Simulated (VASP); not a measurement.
# BP (F-43m) in VASP: a series of runs

BP is run at these levels: PBE; tasks: elastic constants.

Program: VASP 6.6.1. These are calculated values, not measurements. Logs are shortened: lines on timing, memory, paths and dates and some standing lists are left out, and cuts for length are marked.

## (1) The cell of the first run

The structure is cubic, space group F-43m (No. 216). Conventional cell: a = 4.409 Å, b = 4.409 Å, c = 4.409 Å, α = 90.00°, β = 90.00°, γ = 90.00°. Within 2.5 Å of B (site symmetry -43m) lie 4 P at 1.91 Å. Within 2.5 Å of P (site symmetry -43m) lie 4 B at 1.91 Å.

## (2) Elastic constants, PBE

File INCAR:

```
ALGO     = Normal         # electronic algorithm
EDIFF    = 1E-8           # SCF threshold, eV
ENCUT    = 600            # plane-wave cutoff, eV
GGA      = PE             # functional
IBRION   = 6              # ionic algorithm
ISIF     = 3              # what is computed and relaxed
ISMEAR   = 0              # smearing method
LASPH    = T              # aspherical terms in the spheres
LCHARG   = T              # write CHGCAR
LREAL    = F              # projectors in reciprocal space
LWAVE    = F              # write WAVECAR
NELM     = 60             # most SCF steps
NFREE    = 2            
NSW      = 1              # ionic steps
POTIM    = 0.015          # step
PREC     = Accurate       # precision mode
SIGMA    = 0.01           # smearing width, eV
```

File KPOINTS:

```
k-points
0
Gamma
  10 10 10
```

File POSCAR:

```
BP
1.0
    0.0000000000      2.2046557098      2.2046557098
    2.2046557098      0.0000000000      2.2046557098
    2.2046557098      2.2046557098      0.0000000000
B P
1 1
Direct
    0.0000000000      0.0000000000      0.0000000000
    0.7500000000      0.7500000000      0.7500000000
```

Potentials or basis: VASP PAW PBE potentials, release 64 (B, P).

Command:

```sh
cat potpaw_PBE.64/B/POTCAR potpaw_PBE.64/P/POTCAR > POTCAR
mpirun -np 1 vasp_std > vasp.out
```

OUTCAR:

```text
EDIFF = 1E-8
   ENCUT = 600
   GGA = PE
   IBRION = 6
   ISIF = 3
   ISMEAR = 0
   LASPH = T
   LREAL = F
   NELM = 60
   NFREE = 2
   NSW = 1
   POTIM = 0.015
   PREC = Accurate

 ion  position               nearest neighbor table
   1  0.000  0.000  0.000-   2 1.91   2 1.91   2 1.91   2 1.91
   2  0.750  0.750  0.750-   1 1.91   1 1.91   1 1.91   1 1.91

  LATTYP: Found a face centered cubic cell.
 ALAT       =     4.4093114196

  Lattice vectors:

 A1 = (   0.0000000000,   2.2046557098,   2.2046557098)
 A2 = (   2.2046557098,   0.0000000000,   2.2046557098)
 A3 = (   2.2046557098,   2.2046557098,   0.0000000000)

Analysis of symmetry for initial positions (statically):
=====================================================================
 Subroutine PRICEL returns:
 Original cell was already a primitive cell.

 Routine SETGRP: Setting up the symmetry group for a
 face centered cubic supercell.

 Subroutine GETGRP returns: Found 24 space group operations
 (whereof 24 operations were pure point group operations)
 out of a pool of 48 trial point group operations.

The static configuration has the point symmetry T_d .

Analysis of symmetry for dynamics (positions and initial velocities):
=====================================================================
 Subroutine PRICEL returns:
 Original cell was already a primitive cell.

 Routine SETGRP: Setting up the symmetry group for a
 face centered cubic supercell.

 Subroutine GETGRP returns: Found 24 space group operations
 (whereof 24 operations were pure point group operations)
 out of a pool of 48 trial point group operations.

The dynamic configuration has the point symmetry T_d .

 Subroutine INISYM returns: Found 24 space group operations
 (whereof 24 operations are pure point group operations),
 and found     1 'primitive' translations

----------------------------------------------------------------------------------------

                                     Primitive cell

  volume of cell :      21.4315

  direct lattice vectors                    reciprocal lattice vectors
     0.000000000  2.204655710  2.204655710    -0.226792781  0.226792781  0.226792781
     2.204655710  0.000000000  2.204655710     0.226792781 -0.226792781  0.226792781
     2.204655710  2.204655710  0.000000000     0.226792781  0.226792781 -0.226792781

  length of vectors
     3.117854005  3.117854005  3.117854005     0.392816620  0.392816620  0.392816620

  position of ions in fractional coordinates (direct lattice)
     0.000000000  0.000000000  0.000000000
     0.750000000  0.750000000  0.750000000

  ion indices of the primitive-cell ions
   primitive index   ion index
                 1           1
                 2           2

----------------------------------------------------------------------------------------

 KPOINTS: k-points

Automatic generation of k-mesh.
 Grid dimensions read from file:
 generate k-points for:   10   10   10

 Generating k-lattice:

  Cartesian coordinates                     Fractional coordinates (reciprocal lattice)
    -0.022679278  0.022679278  0.022679278     0.100000000  0.000000000  0.000000000
     0.022679278 -0.022679278  0.022679278     0.000000000  0.100000000  0.000000000
[... 108 lines left out ...]
  energy without entropy =      -12.82598516  energy(sigma->0) =      -12.82598516

------------------------ aborting loop because EDIFF is reached ----------------------------------------

  FORCE on cell =-STRESS in cart. coord.  units (eV):
  Direction    XX          YY          ZZ          XY          YZ          ZX
  --------------------------------------------------------------------------------------
  -------------------------------------------------------------------------------------
  Total        2.3655113      2.3655113      2.3655113      0.0000000      0.0000000      0.0000000
  in kB      176.8411328    176.8411328    176.8411328      0.0000000      0.0000000      0.0000000
  external PRESSURE =     176.8411328 kB  Pullay stress =       0.0000000 kB
[... 89 lines left out ...]
  FREE ENERGIE OF THE ION-ELECTRON SYSTEM (eV)
  ---------------------------------------------------
  free  energy   TOTEN  =       -12.7841869593 eV

  energy  without entropy=      -12.7841869593  energy(sigma->0) =      -12.78418696

[... ionic steps 4 to 14 ...]

--------------------------------------- Ionic step       15  -------------------------------------------

 number of electron       8.0000000 magnetization

------------------------ aborting loop because EDIFF is reached ----------------------------------------
[... 67 lines left out ...]
--------------------------------------- Ionic step       17  -------------------------------------------

 number of electron       8.0000000 magnetization

 Free energy of the ion-electron system (eV)
  ---------------------------------------------------
  ext. energy  EPLUGINS =         0.00000000
  ---------------------------------------------------
  free energy    TOTEN  =       -12.82344381 eV

  energy without entropy =      -12.82344381  energy(sigma->0) =      -12.82344381

 E-fermi :   8.6561     XC(G=0): -11.2823

 val. band max:        8.6039853825   @ k =   0.0000   0.0000   0.0000
 cond. band min:       9.5997122289   @ k =   0.0000   0.4000   0.4000
 fundamental gap:      0.9957268464
 Fermi energy:         8.6561479073

 k-point     1 :       0.0000    0.0000    0.0000
  band No.  band energies     occupation
      1      -7.7672      2.00000
      2       8.3612      2.00000
      3       8.4838      2.00000
      4       8.6040      2.00000
      5      11.9487      0.00000
      6      12.0257      0.00000
      7      12.1058      0.00000
      8      17.2035      0.00000
[... 243 lines left out ...]
 k-point    24 :       0.4000    0.3000    0.0000
  band No.  band energies     occupation
      1      -4.5982      2.00000
      2       2.1624      2.00000
      3       4.0756      2.00000
      4       4.6991      2.00000
      5      10.2300      0.00000
      6      12.0712      0.00000
      7      18.4967      0.00000
      8      18.6226      0.00000

 [... further k-points ...]

------------------------ aborting loop because EDIFF is reached ----------------------------------------

  FORCE on cell =-STRESS in cart. coord.  units (eV):
  Direction    XX          YY          ZZ          XY          YZ          ZX
  --------------------------------------------------------------------------------------
  -------------------------------------------------------------------------------------
  Total        2.3651320      2.3705617      2.3705617      0.0000000     -0.1706021      0.0000000
  in kB      176.8127733    177.2186860    177.2186860      0.0000000    -12.7538891      0.0000000
  external PRESSURE =     177.0833817 kB  Pullay stress =       0.0000000 kB
[... 17 lines left out ...]
  FREE ENERGIE OF THE ION-ELECTRON SYSTEM (eV)
  ---------------------------------------------------
  free  energy   TOTEN  =       -12.8234438081 eV

  energy  without entropy=      -12.8234438081  energy(sigma->0) =      -12.82344381

 INTERNAL STRAIN TENSORS FROM STRAINED CELLS
 ============================================

 INTERNAL STRAIN TENSOR FOR ION    1 for displacements in x,y,z  (eV/Angst):
          X           Y           Z          XY          YZ          ZX
  --------------------------------------------------------------------------------
  x    -0.00000    -0.00000    -0.00000     0.00000   -11.38227     0.00000
  y    -0.00000    -0.00000    -0.00000     0.00000     0.00000   -11.38225
  z    -0.00000    -0.00000    -0.00000   -11.38221    -0.00000     0.00000

 INTERNAL STRAIN TENSORS FROM DISPLACED ATOMS
 ============================================

 INTERNAL STRAIN TENSOR FOR ION    1 for displacements in x,y,z  (eV/Angst):
          X           Y           Z          XY          YZ          ZX
  --------------------------------------------------------------------------------
  x     0.00000    -0.00000    -0.00000     0.00000   -11.38330     0.00000
  y     0.00000     0.00000     0.00000     0.00000     0.00000   -11.38330
  z    -0.00000    -0.00000     0.00000   -11.38330     0.00000     0.00000

 INTERNAL STRAIN TENSOR FOR ION    2 for displacements in x,y,z  (eV/Angst):
          X           Y           Z          XY          YZ          ZX
  --------------------------------------------------------------------------------
  x     0.00000     0.00000     0.00000     0.00000    11.37663     0.00000
  y     0.00000    -0.00000     0.00000     0.00000     0.00000    11.37663
  z     0.00000     0.00000     0.00000    11.37663     0.00000     0.00000

 Eigenvectors and eigenvalues of the dynamical matrix
 ----------------------------------------------------

   1 f  =   26.247464 THz   164.917681 2PiTHz  875.521163 cm-1   108.550741 meV
             X         Y         Z           dx          dy          dz
      0.000000  0.000000  0.000000    -0.860981    0.000000    0.000000
      3.306984  3.306984  3.306984     0.508637    0.000000    0.000000
[... 21 lines left out ...]
   6 f/i=    0.000524 THz     0.003292 2PiTHz    0.017477 cm-1     0.002167 meV
             X         Y         Z           dx          dy          dz
      0.000000  0.000000  0.000000     0.000000    0.000000   -0.508637
      3.306984  3.306984  3.306984     0.000000    0.000000   -0.860981

--------------------------------------------------------------------------------------------------------

 ELASTIC MODULI CONTR FROM IONIC RELAXATION (kBar)
 Direction    XX          YY          ZZ          XY          YZ          ZX
 --------------------------------------------------------------------------------
 XX          -0.0000     -0.0000     -0.0000     -0.0000     -0.0000      0.0000
 YY          -0.0000     -0.0000     -0.0000     -0.0000     -0.0000      0.0000
 ZZ          -0.0000     -0.0000     -0.0000     -0.0000     -0.0000      0.0000
 XY          -0.0000     -0.0000     -0.0000   -428.5818     -0.0000      0.0000
 YZ          -0.0000     -0.0000     -0.0000     -0.0000   -428.5818     -0.0000
 ZX           0.0000      0.0000      0.0000      0.0000     -0.0000   -428.5818
 --------------------------------------------------------------------------------

 TOTAL ELASTIC MODULI (kBar)
 Direction    XX          YY          ZZ          XY          YZ          ZX
 --------------------------------------------------------------------------------
 XX        3987.8485   1127.3898   1127.3898     -0.0000     -0.0000      0.0000
 YY        1127.3898   3987.8485   1127.3898     -0.0000      0.0000      0.0000
 ZZ        1127.3898   1127.3898   3987.8485     -0.0000     -0.0000      0.0000
 XY          -0.0000     -0.0000     -0.0000   2167.5522     -0.0000      0.0000
 YZ          -0.0000      0.0000     -0.0000     -0.0000   2167.5522     -0.0000
 ZX           0.0000      0.0000      0.0000      0.0000     -0.0000   2167.5522
 --------------------------------------------------------------------------------
```

It took 3.2 min on 1 thread of Intel Xeon 6975P-C (Granite Rapids), shared host; peak memory 0.26 GiB.

What came out:

| Item | Value |
| --- | --- |
| Elastic constants C11, C12, C44 | 416, 130, 217 GPa |
| Voigt bulk modulus | 226 GPa |
| Highest phonon frequency at Γ, LO-TO splitting left out | 876 cm⁻¹ |

Phonon frequencies in cm⁻¹ (negative: imaginary):
| q point | frequencies |
| --- | --- |
| (0.000, 0.000, 0.000) | 0 0 0 876 876 876 |

Elastic tensor in Voigt notation (GPa, in the Cartesian axes of the cell as first typed):
```
416 130 130   0   0   0
130 416 130   0   0   0
130 130 416   0   0   0
  0   0   0 217   0   0
  0   0   0   0 217   0
  0   0   0   0   0 217
```

Clamped-ion elastic tensor (GPa):
```
416 130 130   0   0   0
130 416 130   0   0   0
130 130 416   0   0   0
  0   0   0 260   0   0
  0   0   0   0 260   0
  0   0   0   0   0 260
```

On the elastic constants: the cell is under a pressure of 17.7 GPa, the mean of the first three numbers on OUTCAR's first "in kB" line. By the convention of its IBRION = 6 tables, VASP leaves the pressure out of the nine constants of the upper-left block (C11, C12, …, C33). The slopes of stress against strain, which give the moduli and decide stability, include it. So 17.7 GPa was added to those nine, and the others, such as C44, are unchanged. That makes C11 416 GPa in place of 399, and the Voigt bulk modulus 226 GPa in place of 208. The table in the OUTCAR excerpt is as VASP printed it.

Caveat: the cell is under stress, which shifts elastic constants.

## (3) Elastic constants, PBE

This run uses another cell than the first one, of 11.30 Å³/atom, 1.055 times its volume.

File INCAR:

```
SYSTEM = BP
PREC     = Accurate       ! precision mode
ENCUT    = 600            ! plane-wave cutoff, eV
EDIFF    = 1E-8           ! SCF threshold, eV
ISMEAR   = 0              ! smearing method
SIGMA    = 0.01           ! smearing width, eV
LREAL    = .False.        ! projectors in reciprocal space
LASPH    = .True.         ! aspherical terms in the spheres
NELM     = 100            ! most SCF steps
ALGO     = Normal         ! electronic algorithm
ISIF     = 3              ! what is computed and relaxed
LWAVE    = .False.        ! write WAVECAR
LCHARG   = .False.        ! write CHGCAR
GGA      = PE             ! functional
NBANDS   = 11             ! bands
IBRION   = 6              ! ionic algorithm
NFREE    = 2            
POTIM    = 0.015          ! step
NSW      = 1              ! ionic steps
```

File KPOINTS:

```
regular mesh
0
Gamma
  10 10 10
  0 0 0
```

File POSCAR:

```
BP
1.0
    0.0000000000      2.2440585177      2.2440585177
    2.2440585177      0.0000000000      2.2440585177
    2.2440585177      2.2440585177      0.0000000000
B P
1 1
Direct
    0.0000000000      0.0000000000      0.0000000000
    0.7500000000      0.7500000000      0.7500000000
```

Potentials or basis: VASP PAW PBE potentials, release 64 (B, P).

Command:

```sh
cat potpaw_PBE.64/B/POTCAR potpaw_PBE.64/P/POTCAR > POTCAR
mpirun -np 1 vasp_std > vasp.out
```

It took 4.5 min on 1 thread of Intel Xeon 6975P-C (Granite Rapids), shared host; peak memory 0.27 GiB.

The run converged. Its results:

```
Elastic constants C11, C12, C44                         : 371, 95, 199 GPa
Voigt bulk modulus                                      : 187 GPa
Highest phonon frequency at Γ, LO-TO splitting left out : 831 cm⁻¹
```

Phonon frequencies in cm⁻¹ (negative: imaginary):
| q point | frequencies |
| --- | --- |
| (0.000, 0.000, 0.000) | 0 0 0 831 831 831 |

Elastic tensor in Voigt notation (GPa, in the Cartesian axes of the cell as first typed):
```
371  95  95   0   0   0
 95 371  95   0   0   0
 95  95 371   0   0   0
  0   0   0 199   0   0
  0   0   0   0 199   0
  0   0   0   0   0 199
```

Clamped-ion elastic tensor (GPa):
```
371  95  95   0   0   0
 95 371  95   0   0   0
 95  95 371   0   0   0
  0   0   0 226   0   0
  0   0   0   0 226   0
  0   0   0   0   0 226
```

On the elastic constants: here the cell is under a pressure of 6.7 GPa, so 6.7 GPa was added to the nine constants of the upper-left block (C11, C12, …, C33). That makes C11 371 GPa in place of 364, and the Voigt bulk modulus 187 GPa in place of 180.

Caveat: the cell is under stress, which shifts elastic constants.

## (4) Elastic constants, PBE

This run uses another cell than the first one, of 10.02 Å³/atom, 0.935 times its volume.

File INCAR:

```
SYSTEM = BP
PREC     = Accurate       ! precision mode
ENCUT    = 600            ! plane-wave cutoff, eV
EDIFF    = 1E-8           ! SCF threshold, eV
ISMEAR   = 0              ! smearing method
SIGMA    = 0.01           ! smearing width, eV
LREAL    = .FALSE.        ! projectors in reciprocal space
LASPH    = .TRUE.         ! aspherical terms in the spheres
NELM     = 60             ! most SCF steps
ALGO     = Normal         ! electronic algorithm
ISIF     = 3              ! what is computed and relaxed
LWAVE    = .FALSE.        ! write WAVECAR
LCHARG   = .TRUE.         ! write CHGCAR
GGA      = PE             ! functional
IBRION   = 6              ! ionic algorithm
NFREE    = 2            
POTIM    = 0.015          ! step
NSW      = 1              ! ionic steps
```

File KPOINTS:

```
Automatic mesh
0
G
  12 12 12
  0 0 0
```

File POSCAR:

```
BP
1.0
    0.0000000000      2.1560807092      2.1560807092
    2.1560807092      0.0000000000      2.1560807092
    2.1560807092      2.1560807092      0.0000000000
B P
1 1
Direct
    0.0000000000      0.0000000000      0.0000000000
    0.7500000000      0.7500000000      0.7500000000
```

Command:

```sh
cat potpaw_PBE.64/B/POTCAR potpaw_PBE.64/P/POTCAR > POTCAR
mpirun -np 1 vasp_std > vasp.out
```

Run time: 2.6 min. Hardware: 1 thread of Intel Xeon 6975P-C (Granite Rapids), shared host; peak memory 0.32 GiB.

The run converged. Its results:

| Quantity | Value |
| --- | --- |
| Elastic constants C11, C12, C44 | 480, 183, 238 GPa |
| Voigt bulk modulus | 282 GPa |
| Highest phonon frequency at Γ, LO-TO splitting left out | 934 cm⁻¹ |

Phonon frequencies in cm⁻¹ (negative: imaginary):
```
              q point        frequencies
(0.000, 0.000, 0.000)  0 0 0 934 934 934
```

Elastic tensor in Voigt notation (GPa, in the Cartesian axes of the cell as first typed):
```
480 183 183   0   0   0
183 480 183   0   0   0
183 183 480   0   0   0
  0   0   0 238   0   0
  0   0   0   0 238   0
  0   0   0   0   0 238
```

Clamped-ion elastic tensor (GPa):
```
480 183 183   0   0   0
183 480 183   0   0   0
183 183 480   0   0   0
  0   0   0 308   0   0
  0   0   0   0 308   0
  0   0   0   0   0 308
```

On the elastic constants: here the cell is under a pressure of 34.6 GPa, so 34.6 GPa was added to the nine constants of the upper-left block (C11, C12, …, C33). That makes C11 480 GPa in place of 446, and the Voigt bulk modulus 282 GPa in place of 247.

Caveat: the cell is under stress, which shifts elastic constants.
